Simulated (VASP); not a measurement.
# DyO2 (P-3m1) in VASP: notebook

DyO2 is run at these levels: PBE; tasks: single point.

All numbers are computed with VASP 6.6.1; they aren't measurements. Logs are shortened: lines on timing, memory, paths and dates and some standing lists are left out, and cuts for length are marked.

## Step 1: The cell of the first run

It takes space group P-3m1 (No. 164, trigonal). The conventional cell has a = 3.567 Å, b = 3.567 Å, c = 4.264 Å, α = 90.00°, β = 90.00°, γ = 120.00°. Dy (site symmetry -3m) has 6 O at 2.27 Å within 3.0 Å. O (site symmetry 3m) has 3 Dy at 2.27 Å and 3 O at 2.82 Å within 3.0 Å.

The cell was generated, and may not be a known phase.

## Step 2: Single point, PBE

Input file INCAR:

```
ALGO = All ; EDIFF = 1E-6
ENCUT = 800 ; GGA = PE
GGA_COMPAT = False ; ISEARCH = 1
ISIF = 2 ; ISMEAR = 0
KPAR = 4 ; LASPH = True
LCHARG = False ; LMAXMIX = 6
LREAL = False ; LWAVE = False
NBANDS = 23 ; NELM = 300
PREC = Accurate ; SIGMA = 0.1
```

Input file KPOINTS:

```
k-points
0
Gamma
  18 18 12
```

Input file POSCAR:

```
DyO2
1.0
    3.5668518728      0.0000000000      0.0000000000
   -1.7834259364      3.0889843334      0.0000000000
    0.0000000000      0.0000000000      4.2643192559
Dy O
1 2
Direct
    0.0000000000      0.0000000000      0.0000000000
    0.3333333333      0.6666666667      0.2251355430
    0.6666666667      0.3333333333      0.7748644570
```

Potentials or basis: VASP PAW PBE potentials, release 64 (Dy, O).

The run is started by

```sh
$ cat potpaw_PBE.64/Dy/POTCAR potpaw_PBE.64/O/POTCAR > POTCAR
$ mpirun -np 4 vasp_std > vasp.out
```

OUTCAR:

```text
EDIFF = 1E-6
   ENCUT = 800
   GGA = PE
   ISIF = 2
   ISMEAR = 0
   LASPH = True
   LREAL = False
   NELM = 300
   PREC = Accurate

 ion  position               nearest neighbor table
   1  0.000  0.000  0.000-   2 2.27   3 2.27   3 2.27   2 2.27   3 2.27   2 2.27
   2  0.333  0.667  0.225-   1 2.27   1 2.27   1 2.27
   3  0.667  0.333  0.775-   1 2.27   1 2.27   1 2.27

  LATTYP: Found a hexagonal cell.
 ALAT       =     3.5668518728
 C/A-ratio  =     1.1955414489

  Lattice vectors:

 A1 = (   3.5668518728,   0.0000000000,   0.0000000000)
 A2 = (  -1.7834259364,   3.0889843334,   0.0000000000)
 A3 = (   0.0000000000,   0.0000000000,   4.2643192559)

Analysis of symmetry for initial positions (statically):
=====================================================================
 Subroutine PRICEL returns:
 Original cell was already a primitive cell.

 Routine SETGRP: Setting up the symmetry group for a
 hexagonal supercell.

 Subroutine GETGRP returns: Found 12 space group operations
 (whereof 12 operations were pure point group operations)
 out of a pool of 24 trial point group operations.

The static configuration has the point symmetry D_3d.

Analysis of symmetry for dynamics (positions and initial velocities):
=====================================================================
 Subroutine PRICEL returns:
 Original cell was already a primitive cell.

 Routine SETGRP: Setting up the symmetry group for a
 hexagonal supercell.

 Subroutine GETGRP returns: Found 12 space group operations
 (whereof 12 operations were pure point group operations)
 out of a pool of 24 trial point group operations.

The dynamic configuration has the point symmetry D_3d.

 Subroutine INISYM returns: Found 12 space group operations
 (whereof 12 operations are pure point group operations),
 and found     1 'primitive' translations

----------------------------------------------------------------------------------------

                                     Primitive cell

  volume of cell :      46.9841

  direct lattice vectors                    reciprocal lattice vectors
     3.566851873  0.000000000  0.000000000     0.280359274  0.161865502  0.000000000
    -1.783425936  3.088984333  0.000000000     0.000000000  0.323731004  0.000000000
[... 84 lines left out ...]
   LASPH  =      T    aspherical Exc in radial PAW
   ENCUT  =  800.0 eV  58.80 Ry    7.67 a.u.   8.23  8.23  9.83*2*pi/ulx,y,z
   NELM   =    300;   NELMIN=  2; NELMDL= -5     # of ELM steps
   EDIFF  = 0.1E-05   stopping-criterion for ELM
   LREAL  =      F    real-space projection
   EDIFFG = 0.1E-04   stopping-criterion for IOM
   NSW    =      0    number of steps for IOM
   IBRION =     -1    ionic relax: 0-MD 1-quasi-New 2-CG
   NFREE  =      0    steps in history (QN), initial steepest desc. (CG)
   ISIF   =      2    stress and relaxation
   ISYM   =      2    0-nonsym 1-usesym 2-fastsym
   POTIM  = 0.5000    time-step for ionic-motion
   TEBEG  =    0.0;   TEEND  =   0.0 temperature during run
   PSTRESS=    0.0 pullay stress
   NELECT =      32.0000    total number of electrons
   NUPDOWN=      -1.0000    fix difference up-down
   EMIN   =  10.00;   EMAX   =-10.00  energy-range for DOS
   EFERMI =   0.00;   METHOD = LEGACY
   ISMEAR =     0;   SIGMA  =   0.10  broadening in eV -4-tet -1-fermi 0-gaus
   EFERMI_NEDOS =   21; number of points for ismear=-14 and -15
   IALGO  =     58    algorithm
   IMIX   =      4    mixing-type and parameters
     AMIX     =   0.40;   BMIX     =  1.00
     AMIX_MAG =   1.60;   BMIX_MAG =  1.00
  volume/ion in A,a.u.               =      15.66       105.69
  Fermi-wavevector in a.u.,A,eV,Ry     =   1.440372  2.721908 28.227618  2.074671
  Thomas-Fermi vector in A             =   2.559123
   LORBIT       =      0    0 simple, 1 ext, 2 COOP (PROOUT), +10 PAW based schemes
   GGA     = PE    functional components
   LHFCALC =     F    Hartree Fock is set to
   AEXX    =    0.0000 exact exchange contribution
   IVDW    =     0    specifies the selected vdW correction
   LEPSILON=     F    determine dielectric tensor
   LRPA    =     F    only Hartree local field effects (RPA)
 non-spin polarized calculation
 Gauss-broadening in eV      SIGMA  =   0.10
  energy-cutoff  :      800.00
  volume of cell :       46.98
 maximum number of plane-waves:      2444
 NGX is ok and might be reduce to    36

 number of electron      31.9999995 magnetization

 Free energy of the ion-electron system (eV)
  ---------------------------------------------------
  ext. energy  EPLUGINS =         0.00000000
  ---------------------------------------------------
  free energy    TOTEN  =       -21.45997112 eV

  energy without entropy =      -21.34450882  energy(sigma->0) =      -21.40223997

 E-fermi :   0.4387     XC(G=0): -10.0858

 val. band max:        0.4387937384   @ k =   0.3889   0.2222   0.5000
 cond. band min:       0.4395959451   @ k =   0.4444   0.1111   0.4167
 fundamental gap:      0.0008022067
 Fermi energy:         0.4387076189

 k-point     1 :       0.0000    0.0000    0.0000
  band No.  band energies     occupation
      1     -43.5473      2.00000
      2     -19.9951      2.00000
      3     -19.3294      2.00000
      4     -19.3294      2.00000
      5     -16.4896      2.00000
      6     -14.8208      2.00000
[... 613 lines left out ...]
     22       8.3518      0.00000
     23      10.1093      0.00000

 [... further k-points ...]

------------------------ aborting loop because EDIFF is reached ----------------------------------------

  FORCE on cell =-STRESS in cart. coord.  units (eV):
  Direction    XX          YY          ZZ          XY          YZ          ZX
  --------------------------------------------------------------------------------------
  -------------------------------------------------------------------------------------
  Total       -3.4874070     -3.4874070     -0.8726569      0.0000000      0.0000000      0.0000000
  in kB     -118.9221430   -118.9221430    -29.7579900      0.0000000      0.0000000      0.0000000
  external PRESSURE =     -89.2007587 kB  Pullay stress =       0.0000000 kB

 VOLUME and BASIS-vectors are now :
 -----------------------------------------------------------------------------
  energy-cutoff  :      800.00
  volume of cell :       46.98
      direct lattice vectors                 reciprocal lattice vectors
     3.566851873  0.000000000  0.000000000     0.280359274  0.161865502  0.000000000
    -1.783425936  3.088984333  0.000000000     0.000000000  0.323731004  0.000000000
     0.000000000  0.000000000  4.264319256     0.000000000  0.000000000  0.234504018

 POSITION                                       TOTAL-FORCE (eV/Angst)
 -----------------------------------------------------------------------------------
      0.00000      0.00000      0.00000         0.000000      0.000000      0.000000
     -0.00000      2.05932      0.96005         0.000000      0.000000     -0.825442
      1.78343      1.02966      3.30427        -0.000000     -0.000000      0.825442
 -----------------------------------------------------------------------------------
    total drift:                               -0.000000     -0.000000     -0.000000

  FREE ENERGIE OF THE ION-ELECTRON SYSTEM (eV)
  ---------------------------------------------------
  free  energy   TOTEN  =       -21.4599711244 eV

  energy  without entropy=      -21.3445038532  energy(sigma->0) =      -21.40223749
```

OSZICAR:

```text
N       E                     dE             d eps       ncg     rms           ort
DAV:   1     0.279084253249E+03    0.27908E+03   -0.18933E+04  9062   0.113E+04
DAV:   2     0.179695560722E+02   -0.26111E+03   -0.22052E+03  9062   0.871E+02
DAV:   3    -0.249825610459E+02   -0.42952E+02   -0.41148E+02  9062   0.199E+02
[... 14 lines left out ...]
CGA: 110    -0.214599654905E+02   -0.84098E-06   -0.87473E-06  9062   0.134E-04   0.430E-06
CGA: 111    -0.214599671520E+02   -0.16614E-05   -0.16477E-05  9062   0.850E-05  -0.132E-06
CGA: 112    -0.214599688566E+02   -0.17046E-05   -0.17053E-05  9062   0.355E-05   0.170E-06
CGA: 113    -0.214599705311E+02   -0.16745E-05   -0.15878E-05  9062   0.861E-05   0.374E-06
CGA: 114    -0.214599711244E+02   -0.59333E-06   -0.58824E-06  9062   0.356E-05  -0.880E-06
   1 F= -.21459971E+02 E0= -.21402237E+02  d E =-.115467E+00
```

stdout:

```text
POSCAR found type information on POSCAR DyO
 POSCAR found :  2 types and       3 ions
 scaLAPACK will be used
 LDA part: xc-table for (Slater+PW92), standard interpolation
 POSCAR, INCAR and KPOINTS ok, starting setup
[... 90 lines left out ...]
 gam= 0.732 g(H,U,f)=  0.310E+01 0.142E+02 0.187E+01 ort(H,U,f) = 0.463E+01-0.384E+01-0.111E+01
 gam= 0.732 trial= 0.129  step=  0.0237 mean=  0.1289
  continued last = 0.038  step=  0.0242 harm=  0.0242 4th-ord=  0.0242
  steps along line     -0.12886E-04   0.12886E-04   0.12886E+00   0.38181E-01
  energies along line   0.24468E-03  -0.24468E-03   0.41956E+01  -0.15281E+00
 gam= 0.547 g(H,U,f)=  0.228E+01 0.693E+01 0.130E+01 ort(H,U,f) =-0.747E+01 0.652E+01 0.791E+00
 gam= 0.547 trial= 0.118  step=  0.0229 mean=  0.1184
  continued last = 0.035  step=  0.0235 harm=  0.0235 4th-ord=  0.0235
  steps along line
```

It took 14 min on 4 MPI ranks of Intel Xeon Platinum 8488C (Sapphire Rapids), shared host; peak memory 1.6 GiB.

What came out:

```yaml
Free_energy: -21.4600 eV
Pressure: -8.9 GPa
Largest_force: 0.825 eV/Å
Band_gap_on_the_k_mesh: zero (bands 16 and 17 overlap by 0.03 eV)
```

Forces on the atoms (eV/Å):
```
Dy   0.000  0.000  0.000
O    0.000  0.000 -0.825
O    0.000  0.000  0.825
```

Caveat: the stress differs along the axes, from -12 to -3 GPa; spin-orbit coupling is left out, which moves the levels of the heavy elements; the run has no spin polarisation; semilocal functionals describe open f shells poorly, which spoils levels, moments and volumes. With open d or f shells a metallic result of PBE can be an artefact of self-interaction; +U or a hybrid may open a gap.

## Step 3: Single point, PBE

This run uses another cell than the first one, of 13.02 Å³/atom.

Input file INCAR:

```
SYSTEM = DyO2
PREC = Accurate
ENCUT = 800
EDIFF = 1E-6
ISMEAR = 0
SIGMA = 0.1
LREAL = .False.
LASPH = .True.
NELM = 300
ALGO = All
ISIF = 2
LWAVE = .False.
LCHARG = .False.
GGA = PE
NBANDS = 23
GGA_COMPAT = .False.
LMAXMIX = 6
ISEARCH = 1
KPAR = 4
```

Input file KPOINTS:

```
regular mesh
0
Gamma
  6 6 4
  0 0 0
```

Input file POSCAR:

```
DyO2
1.0
    2.9544001700      0.0000000000      0.0000000000
   -1.4772000800      2.5585856000      0.0000000000
    0.0000000000      0.0000000000      5.1679957700
Dy O
1 2
Direct
    0.0000000000      0.0000000000      0.0000000000
    0.3333333300      0.6666666700      0.2500000000
    0.6666666700      0.3333333300      0.7500000000
```

Potentials or basis: VASP PAW PBE potentials, release 64 (Dy, O).

The run is started by

```sh
$ cat potpaw_PBE.64/Dy/POTCAR potpaw_PBE.64/O/POTCAR > POTCAR
$ mpirun -np 4 vasp_std > vasp.out
```

It took 2.5 min on 4 MPI ranks of Intel Xeon Platinum 8259CL at 2.50GHz (Skylake/Cascade Lake), shared host; peak memory 0.25 GiB.

Results (log left out):

```yaml
Free_energy: -19.4574 eV
Pressure: 26.5 GPa
Largest_force: 1.344 eV/Å
Band_gap_on_the_k_mesh: zero (bands 16 and 17 overlap by 0.06 eV)
```

Forces on the atoms (eV/Å):
```
Dy   0.000  0.000  0.000
O    0.000  0.000 -1.344
O    0.000  0.000  1.344
```

Stress tensor (GPa, compression positive):
```
 45.73   0.00   0.00
  0.00  45.73   0.00
  0.00   0.00 -11.85
```

Levels at points of the mesh, in eV from the Fermi level:
| k point | band 13 | band 14 | band 15 | band 16 | band 17 | band 18 | band 19 | band 20 |
| --- | --- | --- | --- | --- | --- | --- | --- | --- |
| (0.00, 0.00, 0.00) | -0.30 | -0.16 | -0.16 | 0.02 | 0.92 | 0.98 | 0.96 | 5.18 |
| (0.50, 0.00, 0.00) | -0.40 | -0.26 | -0.21 | -0.14 | 0.02 | 0.42 | 0.65 | 3.39 |
| (0.00, 0.00, 0.50) | -0.33 | -0.16 | -0.16 | 0.02 | 0.52 | 1.17 | 0.93 | 5.75 |
| (0.50, 0.00, 0.50) | -0.40 | -0.27 | -0.21 | -0.14 | 0.03 | 0.65 | 0.72 | 3.34 |

Caveat: the k points lie up to 0.41 Å⁻¹ apart; spin-orbit coupling is left out, which moves the levels of the heavy elements; the run has no spin polarisation; semilocal functionals describe open f shells poorly, which spoils levels, moments and volumes; forces of over 1 eV/Å act on the atoms, so gaps and moduli don't describe the material at rest. With open d or f shells a metallic result of PBE can be an artefact of self-interaction; +U or a hybrid may open a gap.
